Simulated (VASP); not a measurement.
# Te32Pb33 (a cell with a defect) in VASP: single point with PBEsol

Aim: the single point of Te32Pb33 (a cell with a defect) with PBEsol.

Program: VASP 6.6.1. These are calculated values, not measurements. Logs are shortened: lines on timing, memory, paths and dates and some standing lists are left out, and cuts for length are marked.

### Step 1. The cell of the first run

The cell holds a defect, 65 atoms: a = 12.880 Å, b = 12.880 Å, c = 12.880 Å, α = 90.00°, β = 90.00°, γ = 90.00°.

### Step 2. Single point, PBEsol, collinear spin

INCAR reads:

```
ALGO     = Normal         # electronic algorithm
EDIFF    = 1E-6           # SCF threshold, eV
ENCUT    = 400            # plane-wave cutoff, eV
GGA      = PS             # functional
GGA_COMPAT= F            
ISIF     = 2              # what is computed and relaxed
ISMEAR   = -1             # smearing method
ISPIN    = 2              # spin polarisation
ISYM     = -1           
KPAR     = 1            
LASPH    = T              # aspherical terms in the spheres
LCHARG   = T              # write CHGCAR
LELF     = T              # ELF
LORBIT   = 11             # projections on sites
LREAL    = Auto         
LVHAR    = T            
LWAVE    = F              # write WAVECAR
MAGMOM   = 0 0 0 0.125 0 0 0 0.125 0 0 0 0 0 0.125 0 0.125 0 0 0 0 0 0 0.125 0.125 0 0 0 0 0 0 0 0 0 0 0 0 0 0 0 0.125 0 0 0 0 0 0 0 0 0 0 0 0 0 0 0 0 0 0 0 0 0 0 0 0 0.125 # initial moments
NBANDS   = 369            # bands
NELECT   = 653.0        
NELM     = 200            # most SCF steps
PREC     = Accurate       # precision mode
SIGMA    = 0.05           # smearing width, eV
```

KPOINTS reads:

```
explicit points
1
Reciprocal
  0.25000000   0.25000000   0.25000000 1
```

POSCAR reads:

```
Te32Pb33
1.0
   12.8800000000      0.0000000000      0.0000000000
    0.0000000000     12.8800000000      0.0000000000
    0.0000000000      0.0000000000     12.8800000000
Te Pb
32 33
Direct
    0.2486940000      0.9982100000      0.0011460000
    0.2480900000      0.0006590000      0.5009200000
    0.2467320000      0.4984540000      0.9999740000
    0.2423930000      0.5013430000      0.4995060000
    0.7485860000      0.9989440000      0.0001150000
    0.7486910000      0.9979420000      0.5005470000
    0.7463170000      0.4985760000      0.0035790000
    0.7615320000      0.4824340000      0.5181180000
    0.9980810000      0.2488250000      0.0011480000
    0.0005300000      0.2482190000      0.5009220000
    0.9988160000      0.7487160000      0.0001140000
    0.9978110000      0.7488210000      0.5005460000
    0.4983250000      0.2468640000      0.9999760000
    0.5012130000      0.2425240000      0.4995080000
    0.4984480000      0.7464480000      0.0035800000
    0.4823010000      0.7616660000      0.5181240000
    0.9994500000      0.9995800000      0.2507450000
    0.9980870000      0.9982160000      0.7505870000
    0.9976250000      0.4998930000      0.2513610000
    0.9999130000      0.4985010000      0.7514820000
    0.4997610000      0.9977560000      0.2513620000
    0.4983730000      0.0000430000      0.7514830000
    0.4867400000      0.4868690000      0.2405250000
    0.5001040000      0.5002340000      0.7575190000
    0.2479870000      0.2481170000      0.2507720000
    0.2491990000      0.2493280000      0.7504400000
    0.2464120000      0.7486330000      0.2512770000
    0.2476060000      0.7492050000      0.7520170000
    0.7485040000      0.2465430000      0.2512800000
    0.7490760000      0.2477290000      0.7520210000
    0.7544390000      0.7545700000      0.2445700000
    0.7482430000      0.7483690000      0.7533020000
    0.9985570000      0.9986870000      0.9998090000
    0.0009560000      0.0010860000      0.5005730000
    0.9980790000      0.4976360000      0.9993640000
    0.9990320000      0.4982060000      0.5022490000
    0.4975060000      0.9982090000      0.9993650000
    0.4980770000      0.9991650000      0.5022480000
    0.4953640000      0.4954930000      0.0015040000
    0.4723790000      0.4725100000      0.5274330000
    0.2470730000      0.2472020000      0.9992940000
    0.2471430000      0.2472760000      0.5002150000
    0.2465180000      0.7480700000      0.9995230000
    0.2445220000      0.7504260000      0.5015500000
    0.7479390000      0.2466460000      0.9995230000
    0.7502970000      0.2446530000      0.5015500000
    0.7504700000      0.7505990000      0.0043080000
    0.7642760000      0.7644040000      0.5168240000
    0.2469780000      0.9989840000      0.2497400000
    0.2475960000      0.9989590000      0.7506730000
    0.2458380000      0.4966980000      0.2483490000
    0.2469080000      0.4984120000      0.7522340000
    0.7501150000      0.9961070000      0.2481490000
    0.7484050000      0.0001230000      0.7525450000
    0.7616730000      0.4846670000      0.2381840000
    0.7511590000      0.4979920000      0.7565470000
    0.9988560000      0.2471070000      0.2497420000
    0.9988270000      0.2477270000      0.7506720000
    0.9959770000      0.7502460000      0.2481490000
    0.9999960000      0.7485330000      0.7525460000
    0.4965680000      0.2459680000      0.2483490000
    0.4982860000      0.2470360000      0.7522370000
    0.4845350000      0.7618070000      0.2381830000
    0.4978630000      0.7512860000      0.7565510000
    0.6117460000      0.6118850000      0.3959140000
```

Potentials or basis: VASP PAW PBE potentials, release 64 (Te, Pb_d).

Started as:

```sh
cat potpaw_PBE.64/Te/POTCAR potpaw_PBE.64/Pb_d/POTCAR > POTCAR
mpirun -np 4 vasp_std > vasp.out
```

OUTCAR:

```text
EDIFF = 1E-6
   ENCUT = 400
   GGA = PS
   ISIF = 2
   ISMEAR = -1
   ISPIN = 2
   ISYM = -1
   LASPH = T
   LORBIT = 11
   LREAL = Auto
   NELECT = 653.0
   NELM = 200
   PREC = Accurate

 ion  position               nearest neighbor table
   1  0.249  0.998  0.001-  49 3.20  37 3.20  41 3.21  33 3.22  43 3.22  50 3.23
   2  0.248  0.001  0.501-  42 3.18  34 3.18  50 3.22  38 3.22  44 3.22  49 3.24
   3  0.247  0.498  1.000-  52 3.19  51 3.20  39 3.20  35 3.20  43 3.22  41 3.24
   4  0.242  0.501  0.500-  40 3.01  36 3.13  44 3.21  51 3.24  52 3.26  42 3.27
   5  0.749  0.999  0.000-  54 3.19  45 3.19  53 3.19  47 3.20  33 3.22  37 3.23
   6  0.749  0.998  0.501-  48 3.02  46 3.18  38 3.23  54 3.25  34 3.25  53 3.25
   7  0.746  0.499  0.004-  55 3.03  56 3.18  39 3.23  35 3.24  45 3.25  47 3.25
   8  0.762  0.482  0.518-  65 3.00  36 3.07  46 3.07  56 3.08  55 3.61  48 3.63  40 3.73
   9  0.998  0.249  0.001-  57 3.20  35 3.20  41 3.21  33 3.22  45 3.22  58 3.23
  10  0.001  0.248  0.501-  42 3.18  34 3.18  58 3.22  36 3.22  46 3.22  57 3.24
  11  0.999  0.749  0.000-  60 3.19  43 3.19  59 3.19  47 3.20  33 3.22  35 3.23
  12  0.998  0.749  0.501-  48 3.02  44 3.18  36 3.23  60 3.25  34 3.25  59 3.25
  13  0.498  0.247  1.000-  62 3.19  61 3.20  39 3.20  37 3.20  45 3.22  41 3.24
  14  0.501  0.243  0.500-  40 3.01  38 3.13  46 3.21  61 3.24  62 3.26  42 3.27
  15  0.498  0.746  0.004-  63 3.03  64 3.18  39 3.23  37 3.24  43 3.25  47 3.25
  16  0.482  0.762  0.518-  65 3.00  38 3.07  44 3.07  64 3.08  63 3.61  48 3.63  40 3.73
  17  0.999  1.000  0.251-  57 3.19  49 3.19  59 3.21  53 3.21  34 3.22  33 3.23
[... 7 lines left out ...]
  25  0.248  0.248  0.251-  51 3.20  61 3.20  57 3.21  49 3.21  42 3.21  41 3.24
  26  0.249  0.249  0.750-  41 3.21  52 3.21  62 3.21  42 3.22  50 3.22  58 3.22
  27  0.246  0.749  0.251-  63 3.08  44 3.22  49 3.22  59 3.23  43 3.24  51 3.25
  28  0.248  0.749  0.752-  43 3.19  60 3.19  50 3.22  64 3.22  44 3.23  52 3.23
  29  0.749  0.247  0.251-  55 3.08  46 3.22  57 3.22  53 3.23  45 3.24  61 3.25
  30  0.749  0.248  0.752-  45 3.19  54 3.19  58 3.22  56 3.22  46 3.23  62 3.23
  31  0.754  0.755  0.245-  47 3.10  53 3.11  59 3.11  65 3.25  55 3.48  63 3.48  48 3.51
  32  0.748  0.748  0.753-  48 3.06  56 3.23  64 3.23  47 3.23  60 3.24  54 3.24
  33  0.999  0.999  1.000-  18 3.21   5 3.22  11 3.22   1 3.22   9 3.22  17 3.23
  34  0.001  0.001  0.501-  10 3.18   2 3.18  17 3.22  18 3.22   6 3.25  12 3.25
  35  0.998  0.498  0.999-  20 3.19   3 3.20   9 3.20  11 3.23   7 3.24  19 3.25
  36  0.999  0.498  0.502-   8 3.07   4 3.13  20 3.21  10 3.22  12 3.23  19 3.23
  37  0.498  0.998  0.999-  22 3.19  13 3.20   1 3.20   5 3.23  15 3.24  21 3.25
  38  0.498  0.999  0.502-  16 3.07  14 3.13  22 3.21   2 3.22   6 3.23  21 3.23
  39  0.495  0.495  0.002-  23 3.08  24 3.14  13 3.20   3 3.20   7 3.23  15 3.23
  40  0.472  0.473  0.527-  24 3.01  14 3.01   4 3.01  65 3.05  23 3.70   8 3.73  16 3.73  52 4.11
                            62 4.11  42 4.12
  41  0.247  0.247  0.999-  26 3.21   1 3.21   9 3.21   3 3.24  13 3.24  25 3.24
  42  0.247  0.247  0.500-  10 3.18   2 3.18  25 3.21  26 3.22   4 3.27  14 3.27  40 4.12
  43  0.247  0.748  1.000-  28 3.19  11 3.19   3 3.22   1 3.22  27 3.24  15 3.25
  44  0.245  0.750  0.502-  16 3.07  12 3.18   4 3.21   2 3.22  27 3.22  28 3.23
  45  0.748  0.247  1.000-  30 3.19   5 3.19  13 3.22   9 3.22  29 3.24   7 3.25
[... 260 lines left out ...]
  band No.  band energies     occupation
      1     -11.1200      1.00000
      2     -11.1073      1.00000
      3     -11.1050      1.00000
      4     -11.0320      1.00000
      5     -11.0256      1.00000
      6     -11.0060      1.00000
[... 330 lines left out ...]
    337       7.3481      0.00000
    338       7.3488      0.00000
 Fermi energy:         6.6391848014

 spin component 2

 k-point     1 :       0.2500    0.2500    0.2500
  band No.  band energies     occupation
      1     -11.1199      1.00000
      2     -11.1071      1.00000
      3     -11.1048      1.00000
      4     -11.0319      1.00000
      5     -11.0256      1.00000
      6     -11.0059      1.00000
[... 330 lines left out ...]
    337       7.3481      0.00000
    338       7.3489      0.00000
 [bands above 338 left out]

------------------------ aborting loop because EDIFF is reached ----------------------------------------

  FORCE on cell =-STRESS in cart. coord.  units (eV):
  Direction    XX          YY          ZZ          XY          YZ          ZX
  --------------------------------------------------------------------------------------
  -------------------------------------------------------------------------------------
  Total        4.7916655      4.7777139      5.0606874     -1.0358272     -0.7290842     -0.7216376
  in kB        3.5929361      3.5824747      3.7946568     -0.7766946     -0.5466894     -0.5411057
  external PRESSURE =       3.6566892 kB  Pullay stress =       0.0000000 kB

 VOLUME and BASIS-vectors are now :
 -----------------------------------------------------------------------------
  energy-cutoff  :      400.00
  volume of cell :     2136.72
      direct lattice vectors                 reciprocal lattice vectors
    12.880000000  0.000000000  0.000000000     0.077639752  0.000000000  0.000000000
     0.000000000 12.880000000  0.000000000     0.000000000  0.077639752  0.000000000
     0.000000000  0.000000000 12.880000000     0.000000000  0.000000000  0.077639752

 POSITION                                       TOTAL-FORCE (eV/Angst)
 -----------------------------------------------------------------------------------
      3.20318     12.85694      0.01476        -0.000506     -0.004844     -0.001295
      3.19540      0.00849      6.45185         0.001102     -0.005952     -0.000730
      3.17791      6.42009     12.87967        -0.004406     -0.007943     -0.001304
      3.12202      6.45730      6.43364         0.023213     -0.009636     -0.002950
      9.64179     12.86640      0.00148        -0.006024     -0.008037     -0.001504
      9.64314     12.85349      6.44705        -0.002122     -0.000953     -0.003595
[... 57 lines left out ...]
      6.41248      9.67656      9.74438         0.001980     -0.001454     -0.000912
      7.87929      7.88108      5.09937         0.040579      0.040617     -0.029993
 -----------------------------------------------------------------------------------
    total drift:                               -0.024476     -0.041812      0.008477

  FREE ENERGIE OF THE ION-ELECTRON SYSTEM (eV)
  ---------------------------------------------------
  free  energy   TOTEN  =      -272.3231408013 eV

  energy  without entropy=     -272.2336097287  energy(sigma->0) =     -272.27837527

 total charge

# of ion       s       p       d       tot
------------------------------------------
    1        1.377   1.985   0.020   3.382
    2        1.377   1.986   0.020   3.383
    3        1.376   1.988   0.020   3.384
    4        1.384   1.985   0.023   3.391
    5        1.377   1.987   0.020   3.384
    6        1.379   1.987   0.022   3.388
[... 57 lines left out ...]
   64        1.445   0.607   9.831  11.883
   65        1.424   0.770   9.837  12.031
--------------------------------------------------
tot         91.758  83.670 325.085 500.513

 magnetization (x)

# of ion       s       p       d       tot
------------------------------------------
    1        0.000   0.000  -0.000   0.000
    2        0.000  -0.000   0.000  -0.000
    3        0.000  -0.000   0.000  -0.000
    4        0.000  -0.000   0.000   0.000
    5        0.000  -0.000   0.000  -0.000
    6       -0.000  -0.000   0.000  -0.000
[... 57 lines left out ...]
   64       -0.000   0.000  -0.000   0.000
   65       -0.000   0.000   0.000   0.000
--------------------------------------------------
tot          0.000   0.001   0.000   0.001
```

Run time: 12 min. Hardware: 4 MPI ranks of Intel Xeon Platinum 8488C (Sapphire Rapids), shared host; peak memory 0.67 GiB.

Results:

```yaml
Free_energy: -272.3231 eV
Largest_force: 0.065 eV/Å
Net_moment: 0.01 μB per cell
Valence_electrons_inside_the_program's_atomic_spheres: Te 3.38, 3.39, 3.40 (each value once); Pb 11.86, 11.87, 11.89, 11.95, 11.88, 11.91, 11.90, 12.03 (each value once)
```

Forces in eV/Å, atoms in the order of the input:
```
Te  -0.001 -0.005 -0.001
Te   0.001 -0.006 -0.001
Te  -0.004 -0.008 -0.001
Te   0.023 -0.010 -0.003
Te  -0.006 -0.008 -0.002
Te  -0.002 -0.001 -0.004
Te   0.002  0.003  0.002
Te   0.005 -0.003 -0.007
Te  -0.003  0.000  0.001
Te  -0.007  0.002  0.000
Te  -0.006 -0.005 -0.001
Te  -0.001 -0.002 -0.006
Te  -0.009 -0.005 -0.002
Te  -0.011  0.025 -0.002
Te   0.003  0.001  0.003
Te  -0.002  0.004 -0.006
Te   0.000 -0.003 -0.002
Te  -0.002 -0.004  0.000
Te   0.003 -0.001  0.003
Te   0.006 -0.002  0.006
Te  -0.001  0.004  0.005
Te  -0.001  0.004  0.005
Te  -0.011 -0.008 -0.011
Te  -0.005 -0.004 -0.015
Te  -0.002 -0.005  0.000
Te   0.006  0.005 -0.002
Te  -0.007 -0.012  0.002
Te   0.004 -0.001 -0.001
Te  -0.012 -0.008  0.003
Te  -0.001  0.003 -0.002
Te  -0.020 -0.020  0.022
Te  -0.004 -0.003  0.011
Pb   0.002  0.002 -0.001
Pb   0.003  0.003  0.000
Pb   0.007  0.000  0.001
Pb  -0.018 -0.005 -0.002
Pb   0.000  0.007  0.001
Pb  -0.005 -0.018 -0.001
Pb  -0.004 -0.004  0.004
Pb   0.004  0.004  0.004
Pb   0.005  0.005  0.006
Pb  -0.014 -0.014 -0.006
Pb   0.003  0.000  0.001
Pb   0.003  0.020  0.001
Pb   0.001  0.003  0.001
Pb   0.020  0.003  0.001
Pb  -0.003 -0.003 -0.019
Pb   0.002  0.002  0.007
Pb   0.001  0.002  0.004
Pb  -0.002 -0.001 -0.001
Pb  -0.005  0.004 -0.010
Pb  -0.001  0.005  0.012
Pb   0.002  0.013  0.007
Pb   0.005 -0.002 -0.003
Pb   0.000  0.003  0.009
Pb  -0.002  0.002 -0.001
Pb   0.001  0.001  0.004
Pb  -0.001 -0.002 -0.001
Pb   0.012  0.003  0.007
Pb  -0.003  0.005 -0.003
Pb   0.004 -0.005 -0.010
Pb   0.004 -0.001  0.012
Pb   0.003  0.000  0.009
Pb   0.002 -0.001 -0.001
Pb   0.041  0.041 -0.030
```

Caveat: the cell carries a net charge on a neutralising background, which shifts energy and pressure; the cell is charged against a uniform background, so pressure and absolute levels hang on convention; the PAW data sets were made with another functional, which shifts forces and pressure a little.
